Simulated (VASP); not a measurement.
# CaO (P6_3/mmc) in VASP: further runs

CaO is run at these levels: PBE; tasks: single point.

Program: VASP 6.6.1. These are calculated values, not measurements. Logs are shortened: lines on timing, memory, paths and dates and some standing lists are left out, and cuts for length are marked.

## (1) The cell of the first run

The structure is hexagonal, space group P6_3/mmc (No. 194). The conventional cell has a = 3.872 Å, b = 3.872 Å, c = 4.641 Å, α = 90.00°, β = 90.00°, γ = 120.00°. Ca (site symmetry -6m2) has 5 O at 2.24 to 2.32 Å within 3.0 Å. O (site symmetry -6m2) has 5 Ca at 2.24 to 2.32 Å within 3.0 Å.

## (2) Single point, PBE (strain -0.030 along x and y, -0.030 along z)

INCAR reads:

```
ALGO     = Normal         # electronic algorithm
EDIFF    = 1E-7           # SCF threshold, eV
ENCUT    = 520            # plane-wave cutoff, eV
GGA      = PE             # functional
ISIF     = 2              # what is computed and relaxed
ISMEAR   = 0              # smearing method
LASPH    = True           # aspherical terms in the spheres
LCHARG   = True           # write CHGCAR
LELF     = True           # ELF
LREAL    = False          # projectors in reciprocal space
LVHAR    = True         
LWAVE    = False          # write WAVECAR
NBANDS   = 24             # bands
NELM     = 100            # most SCF steps
PREC     = Accurate       # precision mode
SIGMA    = 0.05           # smearing width, eV
```

KPOINTS reads:

```
k-points
0
Gamma
  9 9 6
```

POSCAR reads:

```
CaO
1.0
    3.8722165498      0.0000000000      0.0000000000
   -1.9361082749      3.3534379011      0.0000000000
    0.0000000000      0.0000000000      4.6412948097
Ca O
2 2
Direct
    0.3333333333      0.6666666667      0.7500000000
    0.6666666667      0.3333333333      0.2500000000
    0.3333333333      0.6666666667      0.2500000000
    0.6666666667      0.3333333333      0.7500000000
```

Potentials or basis: VASP PAW PBE potentials, release 64 (Ca_sv, O).

Command:

```sh
> cat potpaw_PBE.64/Ca_sv/POTCAR potpaw_PBE.64/O/POTCAR > POTCAR
> mpirun -np 1 vasp_std > vasp.out
```

OUTCAR:

```text
EDIFF = 1E-7
   ENCUT = 520
   GGA = PE
   ISIF = 2
   ISMEAR = 0
   LASPH = True
   LREAL = False
   NELM = 100
   PREC = Accurate

 ion  position               nearest neighbor table
   1  0.333  0.667  0.750-   4 2.24   4 2.24   4 2.24   3 2.32   3 2.32
   2  0.667  0.333  0.250-   3 2.24   3 2.24   3 2.24   4 2.32   4 2.32
   3  0.333  0.667  0.250-   2 2.24   2 2.24   2 2.24   1 2.32   1 2.32
   4  0.667  0.333  0.750-   1 2.24   1 2.24   1 2.24   2 2.32   2 2.32

  LATTYP: Found a hexagonal cell.
 ALAT       =     3.8722165498
 C/A-ratio  =     1.1986144757

  Lattice vectors:

 A1 = (   3.8722165498,   0.0000000000,   0.0000000000)
 A2 = (  -1.9361082749,   3.3534379011,   0.0000000000)
 A3 = (   0.0000000000,   0.0000000000,   4.6412948097)

Analysis of symmetry for initial positions (statically):
=====================================================================
 Subroutine PRICEL returns:
 Original cell was already a primitive cell.

 Routine SETGRP: Setting up the symmetry group for a
 hexagonal supercell.

 Subroutine GETGRP returns: Found 24 space group operations
 (whereof 12 operations were pure point group operations)
 out of a pool of 24 trial point group operations.

The static configuration has the point symmetry D_3d.
 The point group associated with its full space group is D_6h.

Analysis of symmetry for dynamics (positions and initial velocities):
=====================================================================
 Subroutine PRICEL returns:
 Original cell was already a primitive cell.

 Routine SETGRP: Setting up the symmetry group for a
 hexagonal supercell.

 Subroutine GETGRP returns: Found 24 space group operations
 (whereof 12 operations were pure point group operations)
 out of a pool of 24 trial point group operations.

The dynamic configuration has the point symmetry D_3d.
 The point group associated with its full space group is D_6h.

 Subroutine INISYM returns: Found 24 space group operations
 (whereof 12 operations are pure point group operations),
 and found     1 'primitive' translations

----------------------------------------------------------------------------------------

                                     Primitive cell

  volume of cell :      60.2683

  direct lattice vectors                    reciprocal lattice vectors
     3.872216550  0.000000000  0.000000000     0.258250020  0.149100718  0.000000000
    -1.936108275  3.353437901  0.000000000     0.000000000  0.298201437  0.000000000
     0.000000000  0.000000000  4.641294810     0.000000000  0.000000000  0.215457117

  length of vectors
     3.872216550  3.872216550  4.641294810     0.298201437  0.298201437  0.215457117

  position of ions in fractional coordinates (direct lattice)
     0.333333333  0.666666667  0.750000000
     0.666666667  0.333333333  0.250000000
     0.333333333  0.666666667  0.250000000
     0.666666667  0.333333333  0.750000000

  ion indices of the primitive-cell ions
   primitive index   ion index
                 1           1
                 2           2
                 3           3
                 4           4

----------------------------------------------------------------------------------------

 KPOINTS: k-points

Automatic generation of k-mesh.
 Grid dimensions read from file:
 generate k-points for:    9    9    6

 Generating k-lattice:

  Cartesian coordinates                     Fractional coordinates (reciprocal lattice)
     0.028694447  0.016566746  0.000000000     0.111111111  0.000000000  0.000000000
     0.000000000  0.033133493  0.000000000     0.000000000  0.111111111  0.000000000
     0.000000000  0.000000000  0.035909520     0.000000000  0.000000000  0.166666667

  Length of vectors
     0.033133493  0.033133493  0.035909520

  Shift w.r.t. Gamma in fractional coordinates (k-lattice)
     0.000000000  0.000000000  0.000000000

 Subroutine IBZKPT returns following result:
 ===========================================

 Found     48 irreducible k-points:

 Following reciprocal coordinates:
            Coordinates               Weight
  0.000000  0.000000  0.000000      1.000000
  0.111111 -0.000000  0.000000      6.000000
  0.222222 -0.000000  0.000000      6.000000
  0.333333 -0.000000  0.000000      6.000000
  0.444444 -0.000000  0.000000      6.000000
  0.111111  0.111111  0.000000      6.000000
[... 16 lines left out ...]
  0.333333  0.222222  0.166667     24.000000
  0.333333  0.333333  0.166667      4.000000
 [... further k-points ...]
   k-points           NKPTS =     48   k-points in BZ     NKDIM =     48   number of bands    NBANDS=     24
   number of dos      NEDOS =    301   number of ions     NIONS =      4
   total plane-waves  NPLWV =  32400
   dimension x,y,z NGX =    30 NGY =   30 NGZ =   36
   dimension x,y,z NGXF=    60 NGYF=   60 NGZF=   72
   ions per type =               2   2
   NGX,Y,Z   is equivalent  to a cutoff of  12.88, 12.88, 12.89 a.u.
   NGXF,Y,Z  is equivalent  to a cutoff of  25.76, 25.76, 25.79 a.u.
 SYSTEM =  unknown system
   PREC   = accura    normal or accurate (medium, high low for compatibility)
   ISTART =      0    job   : 0-new  1-cont  2-samecut
   ICHARG =      2    charge: 1-file 2-atom 10-const
   ISPIN  =      1    spin polarized calculation?
   LNONCOLLINEAR =      F non collinear calculations
   LSORBIT =      F    spin-orbit coupling
   LASPH  =      T    aspherical Exc in radial PAW
   ENCUT  =  520.0 eV  38.22 Ry    6.18 a.u.   7.20  7.20  8.63*2*pi/ulx,y,z
   NELM   =    100;   NELMIN=  2; NELMDL= -5     # of ELM steps
   EDIFF  = 0.1E-06   stopping-criterion for ELM
   LREAL  =      F    real-space projection
   EDIFFG = 0.1E-05   stopping-criterion for IOM
   NSW    =      0    number of steps for IOM
   IBRION =     -1    ionic relax: 0-MD 1-quasi-New 2-CG
   NFREE  =      0    steps in history (QN), initial steepest desc. (CG)
   ISIF   =      2    stress and relaxation
   ISYM   =      2    0-nonsym 1-usesym 2-fastsym
   POTIM  = 0.5000    time-step for ionic-motion
   TEBEG  =    0.0;   TEEND  =   0.0 temperature during run
   PSTRESS=    0.0 pullay stress
   NELECT =      32.0000    total number of electrons
   NUPDOWN=      -1.0000    fix difference up-down
   EMIN   =  10.00;   EMAX   =-10.00  energy-range for DOS
   EFERMI =   0.00;   METHOD = LEGACY
   ISMEAR =     0;   SIGMA  =   0.05  broadening in eV -4-tet -1-fermi 0-gaus
   EFERMI_NEDOS =   21; number of points for ismear=-14 and -15
   IALGO  =     38    algorithm
   IMIX   =      4    mixing-type and parameters
     AMIX     =   0.40;   BMIX     =  1.00
     AMIX_MAG =   1.60;   BMIX_MAG =  1.00
  volume/ion in A,a.u.               =      15.07       101.68
  Fermi-wavevector in a.u.,A,eV,Ry     =   1.325649  2.505113 23.910125  1.757345
  Thomas-Fermi vector in A             =   2.455094
   LORBIT       =      0    0 simple, 1 ext, 2 COOP (PROOUT), +10 PAW based schemes
   GGA     = PE    functional components
   LHFCALC =     F    Hartree Fock is set to
   AEXX    =    0.0000 exact exchange contribution
   IVDW    =     0    specifies the selected vdW correction
   LEPSILON=     F    determine dielectric tensor
   LRPA    =     F    only Hartree local field effects (RPA)
 non-spin polarized calculation
 Gauss-broadening in eV      SIGMA  =   0.05
  energy-cutoff  :      520.00
  volume of cell :       60.27
 maximum number of plane-waves:      1638
 NGX is ok and might be reduce to    30

 number of electron      32.0000005 magnetization

 Free energy of the ion-electron system (eV)
  ---------------------------------------------------
  ext. energy  EPLUGINS =         0.00000000
  ---------------------------------------------------
  free energy    TOTEN  =       -25.11658258 eV

  energy without entropy =      -25.11658258  energy(sigma->0) =      -25.11658258

 E-fermi :   2.0223     XC(G=0):  -9.8107

 val. band max:        1.8141614713   @ k =   0.0000   0.0000   0.0000
 cond. band min:       5.2954071403   @ k =   0.0000   0.0000   0.0000
 fundamental gap:      3.4812456689
 Fermi energy:         2.0222822043

 k-point     1 :       0.0000    0.0000    0.0000
  band No.  band energies     occupation
      1     -35.4744      2.00000
      2     -35.2806      2.00000
      3     -16.9414      2.00000
      4     -16.6008      2.00000
      5     -16.6008      2.00000
      6     -16.3376      2.00000
[... 16 lines left out ...]
     23      10.7118      0.00000
     24      10.9704      0.00000

 k-point     2 :       0.1111   -0.0000    0.0000
  band No.  band energies     occupation
      1     -35.4669      2.00000
      2     -35.2834      2.00000
      3     -16.9191      2.00000
      4     -16.6894      2.00000
      5     -16.6161      2.00000
      6     -16.4476      2.00000
[... 16 lines left out ...]
     23      10.5767      0.00000
     24      10.8614      0.00000

 k-point     3 :       0.2222   -0.0000    0.0000
  band No.  band energies     occupation
      1     -35.4462      2.00000
      2     -35.2919      2.00000
      3     -16.8924      2.00000
      4     -16.8563      2.00000
      5     -16.6868      2.00000
      6     -16.6525      2.00000
[... 16 lines left out ...]
     23      10.5681      0.00000
     24      10.7334      0.00000

 k-point     4 :       0.3333   -0.0000    0.0000
  band No.  band energies     occupation
      1     -35.4180      2.00000
      2     -35.3061      2.00000
      3     -17.0971      2.00000
      4     -16.9130      2.00000
      5     -16.7669      2.00000
      6     -16.6911      2.00000
[... 16 lines left out ...]
     23      10.4994      0.00000
     24      10.6678      0.00000

 k-point     5 :       0.4444   -0.0000    0.0000
  band No.  band energies     occupation
      1     -35.3934      2.00000
      2     -35.3216      2.00000
      3     -17.2199      2.00000
      4     -17.0424      2.00000
      5     -16.7151      2.00000
      6     -16.6834      2.00000
[... 16 lines left out ...]
     23      10.7482      0.00000
     24      11.0653      0.00000

 k-point     6 :       0.1111    0.1111    0.0000
  band No.  band energies     occupation
      1     -35.4527      2.00000
      2     -35.2890      2.00000
      3     -16.8764      2.00000
      4     -16.8250      2.00000
      5     -16.6730      2.00000
      6     -16.5938      2.00000
[... 16 lines left out ...]
     23      10.6098      0.00000
     24      10.7197      0.00000
[... 379 lines left out ...]
 k-point    21 :       0.4444    0.1111    0.1667
  band No.  band energies     occupation
      1     -35.3803      2.00000
      2     -35.3313      2.00000
      3     -17.3606      2.00000
      4     -17.2308      2.00000
      5     -16.7246      2.00000
      6     -16.5208      2.00000
[... 16 lines left out ...]
     23      10.9263      0.00000
     24      11.2301      0.00000

 k-point    22 :       0.2222    0.2222    0.1667
  band No.  band energies     occupation
      1     -35.3962      2.00000
      2     -35.3208      2.00000
      3     -17.2823      2.00000
      4     -17.1614      2.00000
      5     -16.7272      2.00000
      6     -16.5570      2.00000
[... 16 lines left out ...]
     23      10.6092      0.00000
     24      11.2094      0.00000

 k-point    23 :       0.3333    0.2222    0.1667
  band No.  band energies     occupation
      1     -35.3741      2.00000
      2     -35.3359      2.00000
      3     -17.3328      2.00000
      4     -17.2568      2.00000
      5     -16.7735      2.00000
      6     -16.4899      2.00000
[... 16 lines left out ...]
     23      10.8969      0.00000
     24      11.2045      0.00000

 k-point    24 :       0.3333    0.3333    0.1667
  band No.  band energies     occupation
      1     -35.3537      2.00000
      2     -35.3537      2.00000
      3     -17.3116      2.00000
      4     -17.3116      2.00000
      5     -16.8056      2.00000
      6     -16.4164      2.00000
[... 16 lines left out ...]
     23      10.8511      0.00000
     24      11.2966      0.00000

 [... further k-points ...]

------------------------ aborting loop because EDIFF is reached ----------------------------------------

  FORCE on cell =-STRESS in cart. coord.  units (eV):
  Direction    XX          YY          ZZ          XY          YZ          ZX
  --------------------------------------------------------------------------------------
  -------------------------------------------------------------------------------------
  Total        4.1802546      4.1802546      4.8325273     -0.0000000      0.0000000      0.0000000
  in kB      111.1281938    111.1281938    128.4682591     -0.0000000      0.0000000      0.0000000
  external PRESSURE =     116.9082156 kB  Pullay stress =       0.0000000 kB

 VOLUME and BASIS-vectors are now :
 -----------------------------------------------------------------------------
  energy-cutoff  :      520.00
  volume of cell :       60.27
      direct lattice vectors                 reciprocal lattice vectors
     3.872216550  0.000000000  0.000000000     0.258250020  0.149100718  0.000000000
    -1.936108275  3.353437901  0.000000000     0.000000000  0.298201437  0.000000000
     0.000000000  0.000000000  4.641294810     0.000000000  0.000000000  0.215457117

 POSITION                                       TOTAL-FORCE (eV/Angst)
 -----------------------------------------------------------------------------------
     -0.00000      2.23563      3.48097        -0.000000      0.000000      0.000000
      1.93611      1.11781      1.16032         0.000000     -0.000000      0.000000
     -0.00000      2.23563      1.16032        -0.000000      0.000000      0.000000
      1.93611      1.11781      3.48097         0.000000     -0.000000      0.000000
 -----------------------------------------------------------------------------------
    total drift:                                0.000000     -0.000000      0.000000

  FREE ENERGIE OF THE ION-ELECTRON SYSTEM (eV)
  ---------------------------------------------------
  free  energy   TOTEN  =       -25.1165825789 eV

  energy  without entropy=      -25.1165825789  energy(sigma->0) =      -25.11658258
```

It took 35 s on 1 thread of Intel Xeon 6975P-C (Granite Rapids), shared host; peak memory 0.21 GiB.

Results:

```
Free energy            : -25.1166 eV
Pressure               : 11.7 GPa
Band gap on the k mesh : 3.48 eV
```

Levels at points of the mesh, in eV from the valence-band top:
| k point | band 12 | band 13 | band 14 | band 15 | band 16 | band 17 | band 18 | band 19 | band 20 | band 21 |
| --- | --- | --- | --- | --- | --- | --- | --- | --- | --- | --- |
| (0.00, 0.00, 0.00) | -1.34 | -1.32 | -1.32 | -1.03 | 0.00 | 3.48 | 6.34 | 6.34 | 8.13 | 8.32 |
| (0.00, 0.00, 0.50) | -1.72 | -1.47 | -1.47 | -1.47 | -1.47 | 5.31 | 5.31 | 8.20 | 8.20 | 8.20 |

Caveat: the cell differs from its parent crystal (strain -0.030 along x and y, -0.030 along z); the cell stands under pressure. A k mesh can miss the band edges.

(Continued in part 2 of 2.)
